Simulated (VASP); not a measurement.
# CaSiN (P4/mmm) in VASP: notebook

The runs below take CaSiN through single point, relaxation of cell and atoms, with PBE.

Program: VASP 6.6.1. These are calculated values, not measurements. Logs are shortened: lines on timing, memory, paths and dates and some standing lists are left out, and cuts for length are marked.

### 1 The cell of the first run

The structure is tetragonal, space group P4/mmm (No. 123). The conventional cell has a = 3.869 Å, b = 3.869 Å, c = 3.818 Å, α = 90.00°, β = 90.00°, γ = 90.00°. Ca (site symmetry 4/mmm) has 2 N at 1.91 Å within 2.5 Å. Si (site symmetry 4/mmm) has 4 Ca at 2.74 Å and 8 N at 3.34 Å within 3.6 Å. Within 2.5 Å of N (site symmetry 4/mmm) lie 2 Ca at 1.91 Å.

The cell was generated, and may not be a known phase.

### 2 Single point, PBE, collinear spin, ferromagnetic start

File INCAR:

```
PREC = Accurate
ENCUT = 600
EDIFF = 1E-6
ISMEAR = 0
SIGMA = 0.1
LREAL = F
LASPH = T
NELM = 200
ALGO = Normal
ISIF = 2
LWAVE = F
LCHARG = T
ISPIN = 2
MAGMOM = 0 0 1
LORBIT = 11
GGA = PE
LELF = T
LVHAR = T
NBANDS = 20
GGA_COMPAT = F
```

File KPOINTS:

```
regular mesh
0
Gamma
  4 4 4
```

File POSCAR:

```
CaSiN
1.0
    3.8690378300      0.0000000000      0.0000000000
    0.0000000000      3.8690378300      0.0000000000
    0.0000000000      0.0000000000      3.8179777100
Ca Si N
1 1 1
Direct
    0.5000000000      0.5000000000      0.0000000000
    0.0000000000      0.0000000000      0.0000000000
    0.5000000000      0.5000000000      0.5000000000
```

Potentials or basis: VASP PAW PBE potentials, release 64 (Ca_sv, Si, N).

On the command line:

```bash
> cat potpaw_PBE.64/Ca_sv/POTCAR potpaw_PBE.64/Si/POTCAR potpaw_PBE.64/N/POTCAR > POTCAR
> mpirun -np 1 vasp_std > vasp.out
```

OUTCAR:

```text
PREC = Accurate
   ENCUT = 600
   EDIFF = 1E-6
   ISMEAR = 0
   LREAL = F
   LASPH = T
   NELM = 200
   ISIF = 2
   ISPIN = 2
   LORBIT = 11
   GGA = PE

 ion  position               nearest neighbor table
   1  0.500  0.500  0.000-   3 1.91   3 1.91   2 2.74   2 2.74   2 2.74   2 2.74
   2  0.000  0.000  0.000-   1 2.74   1 2.74   1 2.74   1 2.74
   3  0.500  0.500  0.500-   1 1.91   1 1.91

  LATTYP: Found a simple tetragonal cell.
 ALAT       =     3.8690378300
 C/A-ratio  =     0.9868028894

  Lattice vectors:

 A1 = (   3.8690378300,   0.0000000000,   0.0000000000)
 A2 = (   0.0000000000,   3.8690378300,   0.0000000000)
 A3 = (   0.0000000000,   0.0000000000,   3.8179777100)

Analysis of symmetry for initial positions (statically):
=====================================================================
 Subroutine PRICEL returns:
 Original cell was already a primitive cell.

 Routine SETGRP: Setting up the symmetry group for a
 simple tetragonal supercell.

 Subroutine GETGRP returns: Found 16 space group operations
 (whereof 16 operations were pure point group operations)
 out of a pool of 16 trial point group operations.

The static configuration has the point symmetry D_4h.

Analysis of symmetry for dynamics (positions and initial velocities):
=====================================================================
 Subroutine PRICEL returns:
 Original cell was already a primitive cell.

 Routine SETGRP: Setting up the symmetry group for a
 simple tetragonal supercell.

 Subroutine GETGRP returns: Found 16 space group operations
 (whereof 16 operations were pure point group operations)
 out of a pool of 16 trial point group operations.

The dynamic configuration has the point symmetry D_4h.

Analysis of structural, dynamic, and magnetic symmetry:
=====================================================================
 Subroutine PRICEL returns:
 Original cell was already a primitive cell.

 Routine SETGRP: Setting up the symmetry group for a
 simple tetragonal supercell.

 Subroutine GETGRP returns: Found 16 space group operations
 (whereof 16 operations were pure point group operations)
 out of a pool of 16 trial point group operations.

The overall configuration has the point symmetry D_4h.

 Subroutine INISYM returns: Found 16 space group operations
 (whereof 16 operations are pure point group operations),
 and found     1 'primitive' translations

----------------------------------------------------------------------------------------

                                     Primitive cell

  volume of cell :      57.1530

  direct lattice vectors                    reciprocal lattice vectors
     3.869037830  0.000000000  0.000000000     0.258462192  0.000000000  0.000000000
     0.000000000  3.869037830  0.000000000     0.000000000  0.258462192  0.000000000
     0.000000000  0.000000000  3.817977710     0.000000000  0.000000000  0.261918763

  length of vectors
     3.869037830  3.869037830  3.817977710     0.258462192  0.258462192  0.261918763

  position of ions in fractional coordinates (direct lattice)
     0.500000000  0.500000000  0.000000000
     0.000000000  0.000000000  0.000000000
     0.500000000  0.500000000  0.500000000

  ion indices of the primitive-cell ions
   primitive index   ion index
                 1           1
                 2           2
                 3           3

----------------------------------------------------------------------------------------

 KPOINTS: regular mesh

Automatic generation of k-mesh.
 Grid dimensions read from file:
 generate k-points for:    4    4    4

 Generating k-lattice:

  Cartesian coordinates                     Fractional coordinates (reciprocal lattice)
     0.064615548  0.000000000  0.000000000     0.250000000  0.000000000  0.000000000
     0.000000000  0.064615548  0.000000000     0.000000000  0.250000000  0.000000000
     0.000000000  0.000000000  0.065479691     0.000000000  0.000000000  0.250000000

  Length of vectors
     0.064615548  0.064615548  0.065479691

  Shift w.r.t. Gamma in fractional coordinates (k-lattice)
     0.000000000  0.000000000  0.000000000

 Subroutine IBZKPT returns following result:
 ===========================================

 Found     18 irreducible k-points:

 Following reciprocal coordinates:
            Coordinates               Weight
  0.000000  0.000000  0.000000      1.000000
  0.250000  0.000000  0.000000      4.000000
  0.500000  0.000000  0.000000      2.000000
  0.250000  0.250000  0.000000      4.000000
  0.500000  0.250000  0.000000      4.000000
  0.500000  0.500000  0.000000      1.000000
[... 10 lines left out ...]
  0.500000  0.250000  0.500000      4.000000
  0.500000  0.500000  0.500000      1.000000
   k-points           NKPTS =     18   k-points in BZ     NKDIM =     18   number of bands    NBANDS=     20
   number of dos      NEDOS =    301   number of ions     NIONS =      3
   total plane-waves  NPLWV =  32768
   dimension x,y,z NGX =    32 NGY =   32 NGZ =   32
   dimension x,y,z NGXF=    64 NGYF=   64 NGZF=   64
   ions per type =               1   1   1
   NGX,Y,Z   is equivalent  to a cutoff of  13.75, 13.75, 13.93 a.u.
   NGXF,Y,Z  is equivalent  to a cutoff of  27.50, 27.50, 27.87 a.u.
 SYSTEM =  unknown system
   PREC   = accura    normal or accurate (medium, high low for compatibility)
   ISTART =      0    job   : 0-new  1-cont  2-samecut
   ICHARG =      2    charge: 1-file 2-atom 10-const
   ISPIN  =      2    spin polarized calculation?
   LNONCOLLINEAR =      F non collinear calculations
   LSORBIT =      F    spin-orbit coupling
   LASPH  =      T    aspherical Exc in radial PAW
   ENCUT  =  600.0 eV  44.10 Ry    6.64 a.u.   7.73  7.73  7.63*2*pi/ulx,y,z
   NELM   =    200;   NELMIN=  2; NELMDL= -5     # of ELM steps
   EDIFF  = 0.1E-05   stopping-criterion for ELM
   LREAL  =      F    real-space projection
   EDIFFG = 0.1E-04   stopping-criterion for IOM
   NSW    =      0    number of steps for IOM
   IBRION =     -1    ionic relax: 0-MD 1-quasi-New 2-CG
   NFREE  =      0    steps in history (QN), initial steepest desc. (CG)
   ISIF   =      2    stress and relaxation
   ISYM   =      2    0-nonsym 1-usesym 2-fastsym
   POTIM  = 0.5000    time-step for ionic-motion
   TEBEG  =    0.0;   TEEND  =   0.0 temperature during run
   PSTRESS=    0.0 pullay stress
   NELECT =      19.0000    total number of electrons
   NUPDOWN=      -1.0000    fix difference up-down
   EMIN   =  10.00;   EMAX   =-10.00  energy-range for DOS
   EFERMI =   0.00;   METHOD = LEGACY
   ISMEAR =     0;   SIGMA  =   0.10  broadening in eV -4-tet -1-fermi 0-gaus
   EFERMI_NEDOS =   21; number of points for ismear=-14 and -15
   IALGO  =     38    algorithm
   IMIX   =      4    mixing-type and parameters
     AMIX     =   0.40;   BMIX     =  1.00
     AMIX_MAG =   1.60;   BMIX_MAG =  1.00
  volume/ion in A,a.u.               =      19.05       128.56
  Fermi-wavevector in a.u.,A,eV,Ry     =   1.134087  2.143113 17.499169  1.286153
  Thomas-Fermi vector in A             =   2.270790
   LORBIT       =     11    0 simple, 1 ext, 2 COOP (PROOUT), +10 PAW based schemes
   GGA     = PE    functional components
   LHFCALC =     F    Hartree Fock is set to
   AEXX    =    0.0000 exact exchange contribution
   IVDW    =     0    specifies the selected vdW correction
   LEPSILON=     F    determine dielectric tensor
   LRPA    =     F    only Hartree local field effects (RPA)
 spin polarized calculation
 Gauss-broadening in eV      SIGMA  =   0.10
  energy-cutoff  :      600.00
  volume of cell :       57.15
 maximum number of plane-waves:      1940
 NGX is ok and might be reduce to    32

 number of electron      18.9999999 magnetization       0.0002728

 number of electron      18.9999999 magnetization      -0.0008678

 Free energy of the ion-electron system (eV)
  ---------------------------------------------------
  ext. energy  EPLUGINS =         0.00000000
  ---------------------------------------------------
  free energy    TOTEN  =        -9.74058689 eV

  energy without entropy =       -9.72011858  energy(sigma->0) =       -9.73035274

 E-fermi :   2.8596     XC(G=0):  -9.4152

 val. band max:        2.8248330878   @ k =   0.5000   0.5000   0.2500
 cond. band min:       2.9522938176   @ k =   0.5000   0.2500   0.2500
 fundamental gap:      0.1274607298
 Fermi energy:         2.8595824040

 spin component 1

 k-point     1 :       0.0000    0.0000    0.0000
  band No.  band energies     occupation
      1     -34.9240      1.00000
      2     -16.6083      1.00000
      3     -16.1559      1.00000
      4     -16.1559      1.00000
      5      -9.5242      1.00000
      6      -4.7116      1.00000
[... 12 lines left out ...]
     19      15.1624      0.00000
     20      15.8474      0.00000
[... 369 lines left out ...]
 k-point    18 :       0.5000    0.5000    0.5000
  band No.  band energies     occupation
      1     -34.8878      1.00000
      2     -17.2946      1.00000
      3     -16.2505      1.00000
      4     -16.2505      1.00000
      5      -6.6197      1.00000
      6      -3.2747      1.00000
[... 12 lines left out ...]
     19      13.7510      0.00000
     20      16.9656      0.00000
 Fermi energy:         2.8595824040

 spin component 2

 k-point     1 :       0.0000    0.0000    0.0000
  band No.  band energies     occupation
      1     -34.9242      1.00000
      2     -16.6087      1.00000
      3     -16.1560      1.00000
      4     -16.1560      1.00000
      5      -9.5250      1.00000
      6      -4.7117      1.00000
[... 12 lines left out ...]
     19      15.1624      0.00000
     20      15.8472      0.00000
[... 369 lines left out ...]
 k-point    18 :       0.5000    0.5000    0.5000
  band No.  band energies     occupation
      1     -34.8880      1.00000
      2     -17.2950      1.00000
      3     -16.2506      1.00000
      4     -16.2506      1.00000
      5      -6.6204      1.00000
      6      -3.2748      1.00000
[... 12 lines left out ...]
     19      13.7510      0.00000
     20      16.9654      0.00000

------------------------ aborting loop because EDIFF is reached ----------------------------------------

  FORCE on cell =-STRESS in cart. coord.  units (eV):
  Direction    XX          YY          ZZ          XY          YZ          ZX
  --------------------------------------------------------------------------------------
  -------------------------------------------------------------------------------------
  Total        4.5576848      4.5576848     13.1716030      0.0000000      0.0000000     -0.0000000
  in kB      127.7660676    127.7660676    369.2409625      0.0000000      0.0000000     -0.0000000
  external PRESSURE =     208.2576992 kB  Pullay stress =       0.0000000 kB

 VOLUME and BASIS-vectors are now :
 -----------------------------------------------------------------------------
  energy-cutoff  :      600.00
  volume of cell :       57.15
      direct lattice vectors                 reciprocal lattice vectors
     3.869037830  0.000000000  0.000000000     0.258462192  0.000000000  0.000000000
     0.000000000  3.869037830  0.000000000     0.000000000  0.258462192  0.000000000
     0.000000000  0.000000000  3.817977710     0.000000000  0.000000000  0.261918763

 POSITION                                       TOTAL-FORCE (eV/Angst)
 -----------------------------------------------------------------------------------
      1.93452      1.93452      0.00000         0.000000      0.000000      0.000000
      0.00000      0.00000      0.00000         0.000000      0.000000      0.000000
      1.93452      1.93452      1.90899         0.000000      0.000000      0.000000
 -----------------------------------------------------------------------------------
    total drift:                                0.000000     -0.000000     -0.000000

  FREE ENERGIE OF THE ION-ELECTRON SYSTEM (eV)
  ---------------------------------------------------
  free  energy   TOTEN  =        -9.7405868922 eV

  energy  without entropy=       -9.7201185840  energy(sigma->0) =       -9.73035274

 total charge

# of ion       s       p       d       tot
------------------------------------------
    1        2.107   5.895   0.713   8.716
    2        0.943   0.625   0.000   1.568
    3        1.348   2.222   0.000   3.570
--------------------------------------------------
tot          4.398   8.742   0.713  13.853

 magnetization (x)

# of ion       s       p       d       tot
------------------------------------------
    1       -0.000  -0.000  -0.000  -0.001
    2       -0.000  -0.000   0.000  -0.000
    3       -0.000  -0.001   0.000  -0.001
--------------------------------------------------
tot         -0.000  -0.001  -0.000  -0.002
```

It took 36 s on 1 thread of Intel Xeon (Emerald Rapids), shared host; peak memory 0.22 GiB.

What came out:

| Property | Result |
| --- | --- |
| Free energy | -9.7406 eV |
| Pressure | 20.8 GPa |
| Net moment | 0.00 μB per cell |
| Valence electrons inside the program's atomic spheres | Ca 8.72; Si 1.57; N 3.57 |

Stress tensor (GPa, compression positive):
```
12.78  0.00  0.00
 0.00 12.78  0.00
 0.00  0.00 36.92
```

Levels at points of the mesh, in eV from the Fermi level:
Spin up:
| k point | band 8 | band 9 | band 10 | band 11 | band 12 | band 13 |
| --- | --- | --- | --- | --- | --- | --- |
| (0.00, 0.00, 0.00) | -0.51 | 1.15 | 1.98 | 2.27 | 2.27 | 2.96 |
| (0.50, 0.00, 0.00) | -0.38 | -0.07 | 0.13 | 1.60 | 2.00 | 6.75 |
| (0.50, 0.50, 0.00) | -2.13 | 1.36 | 1.36 | 2.11 | 2.73 | 4.92 |
| (0.00, 0.00, 0.50) | -1.23 | -1.23 | -0.92 | 2.01 | 2.01 | 2.52 |
| (0.50, 0.00, 0.50) | -2.37 | -1.56 | -1.05 | 0.48 | 1.67 | 5.51 |
| (0.50, 0.50, 0.50) | -2.16 | -2.16 | -0.25 | -0.16 | -0.16 | 6.14 |
Spin down:
| k point | band 8 | band 9 | band 10 | band 11 | band 12 | band 13 |
| --- | --- | --- | --- | --- | --- | --- |
| (0.00, 0.00, 0.00) | -0.51 | 1.15 | 1.98 | 2.27 | 2.27 | 2.96 |
| (0.50, 0.00, 0.00) | -0.38 | -0.07 | 0.13 | 1.60 | 2.00 | 6.75 |
| (0.50, 0.50, 0.00) | -2.13 | 1.36 | 1.36 | 2.10 | 2.73 | 4.92 |
| (0.00, 0.00, 0.50) | -1.23 | -1.23 | -0.92 | 2.01 | 2.01 | 2.52 |
| (0.50, 0.00, 0.50) | -2.37 | -1.56 | -1.05 | 0.48 | 1.67 | 5.51 |
| (0.50, 0.50, 0.50) | -2.16 | -2.16 | -0.25 | -0.16 | -0.16 | 6.14 |

Caveat: the k points lie up to 0.41 Å⁻¹ apart.

### 3 Relaxation of cell and atoms, PBE

File INCAR:

```
SYSTEM = CaSiN
ALGO = Normal
EDIFF = 1E-7
EDIFFG = -0.04
ENCUT = 600
GGA = PE
GGA_COMPAT = .False.
IBRION = 2
ISIF = 3
ISMEAR = 0
LASPH = .True.
LCHARG = .False.
LREAL = .False.
LWAVE = .False.
NELM = 120
NELMIN = 4
NSW = 90
PREC = Accurate
SIGMA = 0.1
```

File KPOINTS:

```
k-points
0
Gamma
  4 4 4
  0 0 0
```

POSCAR is that of step 2.

Potentials or basis: VASP PAW PBE potentials, release 64 (Ca_sv, Si, N).

On the command line:

```bash
> cat potpaw_PBE.64/Ca_sv/POTCAR potpaw_PBE.64/Si/POTCAR potpaw_PBE.64/N/POTCAR > POTCAR
> mpirun -np 1 vasp_std > vasp.out
```

Run time: 92 s. Hardware: 1 thread of Intel Xeon 8481C, shared host; peak memory 0.19 GiB.

Results (log left out):

| Property | Result |
| --- | --- |
| Free energy | -10.9007 eV |
| Relaxed volume | 26.44 Å³/atom |
| Relaxed cell | a = 4.303 Å, b = 4.303 Å, c = 4.284 Å, α = 90.00°, β = 90.00°, γ = 90.00° |
| Space group after relaxing (to 0.1 Å) | P4/mmm (No. 123) |
| Energy gained by relaxing | 386.7 meV/atom |
| Ionic steps | 8 |
| Pressure after relaxing | 0.0 GPa |
| Band gap on the k mesh | zero (an odd number of electrons rules out a gap without spin polarisation) |

Stress tensor (GPa, compression positive):
```
-0.06  0.00  0.00
 0.00 -0.06  0.00
 0.00  0.00  0.03
```

The path:
| step | energy change (eV) | largest force (eV/Å) | pressure (GPa) | volume (Å³) |
| --- | --- | --- | --- | --- |
| 1 | 0.0000 | 0.0000 | 20.81 | 57.15 |
| 2 | -0.9436 | 0.0000 | -1.08 | 79.76 |
| 3 | -1.0200 | 0.0000 | 2.21 | 72.54 |
| 4 | -1.1424 | 0.0000 | 0.30 | 77.19 |
| 5 | -1.1590 | 0.0000 | -0.40 | 80.19 |
| 6 | -1.1592 | 0.0000 | -0.34 | 79.85 |
| 7 | -1.1600 | 0.0000 | 0.10 | 79.11 |
| 8 | -1.1602 | 0.0000 | -0.03 | 79.32 |

Final structure:
```
CELL_PARAMETERS angstrom
4.30295 0.00000 0.00000
0.00000 4.30295 0.00000
0.00000 0.00000 4.28417
ATOMIC_POSITIONS crystal
Ca 0.50000 0.50000 0.00000
Si 0.00000 0.00000 0.00000
N 0.50000 0.50000 0.50000
```

Levels at points of the mesh, in eV from the Fermi level:
```csv
k point,band 7,band 8,band 9,band 10,band 11,band 12,band 13
"(0.00, 0.00, 0.00)",-0.35,-0.35,0.15,1.55,1.55,1.88,2.64
"(0.50, 0.00, 0.00)",-1.55,-0.26,0.03,0.28,0.51,1.33,5.99
"(0.50, 0.50, 0.00)",-1.62,-1.62,0.58,0.98,0.98,1.91,4.87
"(0.00, 0.00, 0.50)",-1.67,-0.54,-0.54,-0.45,1.22,1.22,3.00
"(0.50, 0.00, 0.50)",-2.07,-1.93,-0.91,-0.44,0.48,1.33,5.32
"(0.50, 0.50, 0.50)",-1.70,-1.11,-1.11,-0.39,-0.39,0.15,5.04
```

Caveat: the k points lie up to 0.37 Å⁻¹ apart in the final cell, too coarse for converged energies and pressures of a metal; the volume moved by over 15 % at a fixed basis, so the end points are rough; an odd number of electrons without spin polarisation forces a metal; a magnetic or distorted state may lie lower.

[end of part 1 of 2]

The gap in the log of VASP goes by the Fermi energy; the results here count the filled bands.